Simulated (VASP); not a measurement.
# N (P6_3/mmc) in VASP: notebook

N is run at these levels: PBE, r2SCAN; tasks: single point.

All numbers are computed with VASP 6.6.1; they aren't measurements. Logs are shortened: lines on timing, memory, paths and dates and some standing lists are left out, and cuts for length are marked.

## (1) The cell of the first run

It takes space group P6_3/mmc (No. 194, hexagonal). Conventional cell: a = 2.555 Å, b = 2.555 Å, c = 2.436 Å, α = 90.00°, β = 90.00°, γ = 120.00°. Within 2.6 Å of N (site symmetry -6m2) lie 14 N at 1.91 to 2.55 Å.

## (2) Single point, PBE

INCAR reads:

```
  PREC = Accurate
  ENCUT = 600
  EDIFF = 1E-6
  ISMEAR = -1
  SIGMA = 0.02
  LREAL = F
  LASPH = T
  NELM = 120
  ALGO = Normal
  ISIF = 2
  LWAVE = F
  LCHARG = F
  GGA = PE
  NBANDS = 12
  GGA_COMPAT = F
```

KPOINTS reads:

```
regular mesh
0
Gamma
  12 12 10
```

POSCAR reads:

```
N
1.0
    2.5549474834      0.0000000000      0.0000000000
   -1.2774737417      2.2126494259      0.0000000000
    0.0000000000      0.0000000000      2.4361844273
N
2
Direct
    0.6666666667      0.3333333333      0.2500000000
    0.3333333333      0.6666666667      0.7500000000
```

Potentials or basis: VASP PAW PBE potentials, release 64 (N).

Command:

```console
> cat potpaw_PBE.64/N/POTCAR > POTCAR
> mpirun -np 1 vasp_std > vasp.out
```

OUTCAR:

```text
PREC = Accurate
   ENCUT = 600
   EDIFF = 1E-6
   ISMEAR = -1
   LREAL = F
   LASPH = T
   NELM = 120
   ISIF = 2
   GGA = PE

 ion  position               nearest neighbor table
   1  0.667  0.333  0.250-
   2  0.333  0.667  0.750-

  LATTYP: Found a hexagonal cell.
 ALAT       =     2.5549474834
 C/A-ratio  =     0.9535164394

  Lattice vectors:

 A1 = (   2.5549474834,   0.0000000000,   0.0000000000)
 A2 = (  -1.2774737417,   2.2126494259,   0.0000000000)
 A3 = (   0.0000000000,   0.0000000000,   2.4361844273)

Analysis of symmetry for initial positions (statically):
=====================================================================
 Subroutine PRICEL returns:
 Original cell was already a primitive cell.

 Routine SETGRP: Setting up the symmetry group for a
 hexagonal supercell.

 Subroutine GETGRP returns: Found 24 space group operations
 (whereof 12 operations were pure point group operations)
 out of a pool of 24 trial point group operations.

The static configuration has the point symmetry D_3d.
 The point group associated with its full space group is D_6h.

Analysis of symmetry for dynamics (positions and initial velocities):
=====================================================================
 Subroutine PRICEL returns:
 Original cell was already a primitive cell.

 Routine SETGRP: Setting up the symmetry group for a
 hexagonal supercell.

 Subroutine GETGRP returns: Found 24 space group operations
 (whereof 12 operations were pure point group operations)
 out of a pool of 24 trial point group operations.

The dynamic configuration has the point symmetry D_3d.
 The point group associated with its full space group is D_6h.

 Subroutine INISYM returns: Found 24 space group operations
 (whereof 12 operations are pure point group operations),
 and found     1 'primitive' translations

----------------------------------------------------------------------------------------

                                     Primitive cell

  volume of cell :      13.7722

  direct lattice vectors                    reciprocal lattice vectors
     2.554947483  0.000000000  0.000000000     0.391397477  0.225973439  0.000000000
    -1.277473742  2.212649426  0.000000000     0.000000000  0.451946878  0.000000000
     0.000000000  0.000000000  2.436184427     0.000000000  0.000000000  0.410477954

  length of vectors
     2.554947483  2.554947483  2.436184427     0.451946878  0.451946878  0.410477954

  position of ions in fractional coordinates (direct lattice)
     0.666666667  0.333333333  0.250000000
     0.333333333  0.666666667  0.750000000

  ion indices of the primitive-cell ions
   primitive index   ion index
                 1           1
                 2           2

----------------------------------------------------------------------------------------

 KPOINTS: regular mesh

Automatic generation of k-mesh.
 Grid dimensions read from file:
 generate k-points for:   12   12   10

 Generating k-lattice:

  Cartesian coordinates                     Fractional coordinates (reciprocal lattice)
     0.032616456  0.018831120  0.000000000     0.083333333  0.000000000  0.000000000
     0.000000000  0.037662240  0.000000000     0.000000000  0.083333333  0.000000000
     0.000000000  0.000000000  0.041047795     0.000000000  0.000000000  0.100000000

  Length of vectors
     0.037662240  0.037662240  0.041047795

  Shift w.r.t. Gamma in fractional coordinates (k-lattice)
     0.000000000  0.000000000  0.000000000

 Subroutine IBZKPT returns following result:
 ===========================================

 Found    114 irreducible k-points:

 Following reciprocal coordinates:
            Coordinates               Weight
  0.000000  0.000000  0.000000      1.000000
  0.083333 -0.000000  0.000000      6.000000
  0.166667  0.000000  0.000000      6.000000
  0.250000  0.000000  0.000000      6.000000
  0.333333  0.000000  0.000000      6.000000
  0.416667  0.000000  0.000000      6.000000
[... 16 lines left out ...]
  0.250000  0.000000  0.100000     12.000000
  0.333333  0.000000  0.100000     12.000000
 [... further k-points ...]
   k-points           NKPTS =    114   k-points in BZ     NKDIM =    114   number of bands    NBANDS=     12
   number of dos      NEDOS =    301   number of ions     NIONS =      2
   total plane-waves  NPLWV =   8000
   dimension x,y,z NGX =    20 NGY =   20 NGZ =   20
   dimension x,y,z NGXF=    40 NGYF=   40 NGZF=   40
   ions per type =               2
   NGX,Y,Z   is equivalent  to a cutoff of  13.01, 13.01, 13.65 a.u.
   NGXF,Y,Z  is equivalent  to a cutoff of  26.03, 26.03, 27.30 a.u.
 SYSTEM =  unknown system
   PREC   = accura    normal or accurate (medium, high low for compatibility)
   ISTART =      0    job   : 0-new  1-cont  2-samecut
   ICHARG =      2    charge: 1-file 2-atom 10-const
   ISPIN  =      1    spin polarized calculation?
   LNONCOLLINEAR =      F non collinear calculations
   LSORBIT =      F    spin-orbit coupling
   LASPH  =      T    aspherical Exc in radial PAW
   ENCUT  =  600.0 eV  44.10 Ry    6.64 a.u.   5.10  5.10  4.87*2*pi/ulx,y,z
   NELM   =    120;   NELMIN=  2; NELMDL= -5     # of ELM steps
   EDIFF  = 0.1E-05   stopping-criterion for ELM
   LREAL  =      F    real-space projection
[... 7 lines left out ...]
   TEBEG  =    0.0;   TEEND  =   0.0 temperature during run
   PSTRESS=    0.0 pullay stress
   NELECT =      10.0000    total number of electrons
   NUPDOWN=      -1.0000    fix difference up-down
   EMIN   =  10.00;   EMAX   =-10.00  energy-range for DOS
   EFERMI =   0.00;   METHOD = LEGACY
   ISMEAR =    -1;   SIGMA  =   0.02  broadening in eV -4-tet -1-fermi 0-gaus
   EFERMI_NEDOS =   21; number of points for ismear=-14 and -15
   IALGO  =     38    algorithm
   IMIX   =      4    mixing-type and parameters
     AMIX     =   0.40;   BMIX     =  1.00
     AMIX_MAG =   1.60;   BMIX_MAG =  1.00
  volume/ion in A,a.u.               =       6.89        46.47
  Fermi-wavevector in a.u.,A,eV,Ry     =   1.471431  2.780601 29.458101  2.165109
  Thomas-Fermi vector in A             =   2.586568
   LORBIT       =      0    0 simple, 1 ext, 2 COOP (PROOUT), +10 PAW based schemes
   GGA     = PE    functional components
   LHFCALC =     F    Hartree Fock is set to
   AEXX    =    0.0000 exact exchange contribution
   IVDW    =     0    specifies the selected vdW correction
   LEPSILON=     F    determine dielectric tensor
   LRPA    =     F    only Hartree local field effects (RPA)
 non-spin polarized calculation
  energy-cutoff  :      600.00
  volume of cell :       13.77
 maximum number of plane-waves:       480
   NGX = 11   NGY = 11   NGZ =  9

 number of electron      10.0000000 magnetization

 Free energy of the ion-electron system (eV)
  ---------------------------------------------------
  ext. energy  EPLUGINS =         0.00000000
  ---------------------------------------------------
  free energy    TOTEN  =        -9.43984843 eV

  energy without entropy =       -9.43972532  energy(sigma->0) =       -9.43978687

 E-fermi :   6.6943     XC(G=0): -12.8997

 val. band max:        6.6003570503   @ k =   0.2500   0.1667   0.4000
 cond. band min:       6.7663422629   @ k =   0.5000   0.0000   0.1000
 fundamental gap:      0.1659852127
 Fermi energy:         6.6942525036

 k-point     1 :       0.0000    0.0000    0.0000
  band No.  band energies     occupation
      1     -15.0557      2.00000
      2       0.8374      2.00000
      3       2.2935      2.00000
      4       4.2195      2.00000
      5       4.2195      2.00000
      6       9.4003      0.00000
      7       9.4003      0.00000
      8      12.6580      0.00000
      9      21.3269      0.00000
     10      24.3341      0.00000
     11      31.7748      0.00000
     12      31.7748      0.00000

 k-point     2 :       0.0833   -0.0000    0.0000
  band No.  band energies     occupation
      1     -14.8943      2.00000
      2       0.2827      2.00000
      3       2.4239      2.00000
      4       3.9643      2.00000
      5       4.3186      2.00000
      6       9.3394      0.00000
      7       9.6543      0.00000
      8      12.4524      0.00000
      9      21.7096      0.00000
     10      24.2307      0.00000
     11      32.0301      0.00000
     12      32.0340      0.00000

 k-point     3 :       0.1667    0.0000    0.0000
  band No.  band energies     occupation
      1     -14.4141      2.00000
      2      -1.1177      2.00000
      3       2.8063      2.00000
      4       3.3717      2.00000
      5       4.4677      2.00000
      6       9.2265      0.00000
      7      10.2323      0.00000
      8      11.8677      0.00000
      9      22.5563      0.00000
     10      24.0373      0.00000
     11      32.8323      0.00000
     12      32.8487      0.00000
[... 286 lines left out ...]
 k-point    23 :       0.2500    0.0000    0.1000
  band No.  band energies     occupation
      1     -13.4300      2.00000
      2      -2.9687      2.00000
      3       1.8651      2.00000
      4       2.8854      2.00000
      5       5.7955      2.00000
      6       8.7535      0.00000
      7      10.6332      0.00000
      8      11.1590      0.00000
      9      22.6152      0.00000
     10      25.6011      0.00000
     11      33.4961      0.00000
     12      33.9434      0.00000

 k-point    24 :       0.3333    0.0000    0.1000
  band No.  band energies     occupation
      1     -12.3824      2.00000
      2      -4.8049      2.00000
      3       2.3070      2.00000
      4       2.3425      2.00000
      5       5.8723      2.00000
      6       8.2377      0.00000
      7      10.7833      0.00000
      8      11.0434      0.00000
      9      21.7779      0.00000
     10      27.6286      0.00000
     11      33.0810      0.00000
     12      34.8485      0.00000

 [... further k-points ...]

------------------------ aborting loop because EDIFF is reached ----------------------------------------

  FORCE on cell =-STRESS in cart. coord.  units (eV):
  Direction    XX          YY          ZZ          XY          YZ          ZX
  --------------------------------------------------------------------------------------
  -------------------------------------------------------------------------------------
  Total        0.4264772      0.4264772      0.3886633      0.0000000     -0.0000000      0.0000000
  in kB       49.6137035     49.6137035     45.2146698      0.0000000     -0.0000000      0.0000000
  external PRESSURE =      48.1473589 kB  Pullay stress =       0.0000000 kB

 VOLUME and BASIS-vectors are now :
 -----------------------------------------------------------------------------
  energy-cutoff  :      600.00
  volume of cell :       13.77
      direct lattice vectors                 reciprocal lattice vectors
     2.554947483  0.000000000  0.000000000     0.391397477  0.225973439  0.000000000
    -1.277473742  2.212649426  0.000000000     0.000000000  0.451946878  0.000000000
     0.000000000  0.000000000  2.436184427     0.000000000  0.000000000  0.410477954

 POSITION                                       TOTAL-FORCE (eV/Angst)
 -----------------------------------------------------------------------------------
      1.27747      0.73755      0.60905        -0.000000      0.000000      0.000000
     -0.00000      1.47510      1.82714         0.000000     -0.000000      0.000000
 -----------------------------------------------------------------------------------
    total drift:                               -0.000000      0.000000      0.000000

  FREE ENERGIE OF THE ION-ELECTRON SYSTEM (eV)
  ---------------------------------------------------
  free  energy   TOTEN  =        -9.4398484271 eV

  energy  without entropy=       -9.4397253168  energy(sigma->0) =       -9.43978687
```

Run time: 23 s. Hardware: 1 thread of Intel Xeon 8259CL, shared host; peak memory 0.13 GiB.

Results:

* Free energy: -9.4398 eV
* Pressure: 4.8 GPa
* Band gap on the k mesh: zero (bands 5 and 6 overlap by 4.43 eV)

Levels at points of the mesh, in eV from the Fermi level:
| k point | band 2 | band 3 | band 4 | band 5 | band 6 | band 7 | band 8 | band 9 |
| --- | --- | --- | --- | --- | --- | --- | --- | --- |
| (0.00, 0.00, 0.00) | -5.86 | -4.40 | -2.47 | -2.47 | 2.71 | 2.71 | 5.96 | 14.63 |
| (0.50, 0.00, 0.00) | -14.38 | -5.01 | -2.29 | -1.28 | 1.79 | 2.81 | 5.01 | 13.69 |
| (0.00, 0.00, 0.50) | -16.80 | 0.49 | 0.49 | 0.49 | 0.49 | 1.78 | 1.78 | 21.40 |
| (0.50, 0.00, 0.50) | -13.22 | -8.38 | -8.38 | -0.79 | -0.79 | 3.90 | 3.90 | 19.09 |

Caveat: the cell stands under pressure.

## (3) Single point, r2SCAN

POSCAR is that of step 2.

INCAR.step1 reads:

```
SYSTEM = N
PREC = Accurate ; ENCUT = 660
ISMEAR = -1 ; SIGMA = 0.02
LREAL = .FALSE. ; LASPH = .TRUE.
NELM = 120 ; NBANDS = 12
GGA = PE ; ALGO = Normal
EDIFF = 1E-5 ; LWAVE = .TRUE.
LCHARG = .FALSE. ; GGA_COMPAT = .FALSE.
```

INCAR.step2 reads:

```
SYSTEM = N
PREC = Accurate ; ENCUT = 660
EDIFF = 1E-6 ; ISMEAR = -1
SIGMA = 0.02 ; LREAL = .FALSE.
LASPH = .TRUE. ; NELM = 120
ALGO = Normal ; ISIF = 2
LWAVE = .FALSE. ; LCHARG = .FALSE.
METAGGA = R2SCAN ; LMIXTAU = .TRUE.
NBANDS = 12 ; ISTART = 1
GGA_COMPAT = .FALSE.
```

KPOINTS reads:

```
Automatic mesh
0
G
  12 12 10
  0 0 0
```

Potentials or basis: VASP PAW PBE potentials, release 64 (N).

Command:

```console
> cat potpaw_PBE.64/N/POTCAR > POTCAR
> cp INCAR.step1 INCAR
> mpirun -np 1 vasp_std > vasp.out
> cp INCAR.step2 INCAR
> mpirun -np 1 vasp_std > vasp.out
```

OUTCAR:

```text
SYSTEM = N
   PREC = Accurate
   ENCUT = 660
   EDIFF = 1E-6
   ISMEAR = -1
   LREAL = .FALSE.
   LASPH = .TRUE.
   NELM = 120
   ISIF = 2
   METAGGA = R2SCAN
   ISTART = 1

 ion  position               nearest neighbor table
   1  0.667  0.333  0.250-
   2  0.333  0.667  0.750-

  LATTYP: Found a hexagonal cell.
 ALAT       =     2.5549474834
 C/A-ratio  =     0.9535164394

  Lattice vectors:

 A1 = (   2.5549474834,   0.0000000000,   0.0000000000)
 A2 = (  -1.2774737417,   2.2126494259,   0.0000000000)
 A3 = (   0.0000000000,   0.0000000000,   2.4361844273)

Analysis of symmetry for initial positions (statically):
=====================================================================
 Subroutine PRICEL returns:
 Original cell was already a primitive cell.

 Routine SETGRP: Setting up the symmetry group for a
 hexagonal supercell.

 Subroutine GETGRP returns: Found 24 space group operations
 (whereof 12 operations were pure point group operations)
 out of a pool of 24 trial point group operations.

The static configuration has the point symmetry D_3d.
[... 173 lines left out ...]
      2       0.0950      2.00000
      3       1.9053      2.00000
      4       3.9040      2.00000
      5       3.9040      2.00000
      6       9.4542      0.00000
      7       9.4542      0.00000
      8      13.0096      0.00000
      9      22.2252      0.00000
     10      25.1697      0.00000
     11      32.9174      0.00000
     12      32.9174      0.00000
[... 331 lines left out ...]
 k-point    24 :       0.3333    0.0000    0.1000
  band No.  band energies     occupation
      1     -13.6266      2.00000
      2      -5.7312      2.00000
      3       1.9196      2.00000
      4       1.9496      2.00000
      5       5.6934      2.00000
      6       8.2195      0.00000
      7      10.9668      0.00000
      8      11.2072      0.00000
      9      22.5887      0.00000
     10      28.7876      0.00000
     11      34.1299      0.00000
     12      36.3545      0.00000

 [... further k-points ...]

------------------------ aborting loop because EDIFF is reached ----------------------------------------

  FORCE on cell =-STRESS in cart. coord.  units (eV):
  Direction    XX          YY          ZZ          XY          YZ          ZX
  --------------------------------------------------------------------------------------
  -------------------------------------------------------------------------------------
  Total        0.1269477      0.1269477      0.0957963      0.0000000     -0.0000000      0.0000000
  in kB       14.7682998     14.7682998     11.1443513      0.0000000     -0.0000000      0.0000000
  external PRESSURE =      13.5603170 kB  Pullay stress =       0.0000000 kB

 VOLUME and BASIS-vectors are now :
 -----------------------------------------------------------------------------
  energy-cutoff  :      660.00
  volume of cell :       13.77
      direct lattice vectors                 reciprocal lattice vectors
     2.554947483  0.000000000  0.000000000     0.391397477  0.225973439  0.000000000
    -1.277473742  2.212649426  0.000000000     0.000000000  0.451946878  0.000000000
     0.000000000  0.000000000  2.436184427     0.000000000  0.000000000  0.410477954

 POSITION                                       TOTAL-FORCE (eV/Angst)
 -----------------------------------------------------------------------------------
      1.27747      0.73755      0.60905         0.000000      0.000000      0.000000
     -0.00000      1.47510      1.82714        -0.000000      0.000000      0.000000
 -----------------------------------------------------------------------------------
    total drift:                               -0.000000      0.000000      0.000000

  FREE ENERGIE OF THE ION-ELECTRON SYSTEM (eV)
  ---------------------------------------------------
  free  energy   TOTEN  =       -10.7029645762 eV

  energy  without entropy=      -10.7027573772  energy(sigma->0) =      -10.70286098
```

OUTCAR.step1:

```text
SYSTEM = N
   PREC = Accurate
   ENCUT = 660
   ISMEAR = -1
   LREAL = .FALSE.
[... 585 lines left out ...]
      1.27747      0.73755      0.60905        -0.000000      0.000000      0.000000
     -0.00000      1.47510      1.82714         0.000000     -0.000000      0.000000
 -----------------------------------------------------------------------------------
    total drift:                               -0.000000      0.000000      0.000000

  FREE ENERGIE OF THE ION-ELECTRON SYSTEM (eV)
  ---------------------------------------------------
  free  energy   TOTEN  =        -9.4454873621 eV

  energy  without entropy=       -9.4453648479  energy(sigma->0) =       -9.44542610
```

Run time: 1.7 min. Hardware: 1 thread of Intel Xeon 8259CL, shared host; peak memory 0.14 GiB.

Results:

```yaml
Free_energy: -10.7030 eV
Pressure: 1.4 GPa
Band_gap_on_the_k_mesh: zero (bands 5 and 6 overlap by 4.60 eV)
```

Stress tensor (GPa, compression positive):
```
1.48 0.00 0.00
0.00 1.48 0.00
0.00 0.00 1.11
```

Caveat: the PAW data sets were made with another functional, which shifts forces and pressure a little.

The gap in the log of VASP goes by the Fermi energy; the results here count the filled bands.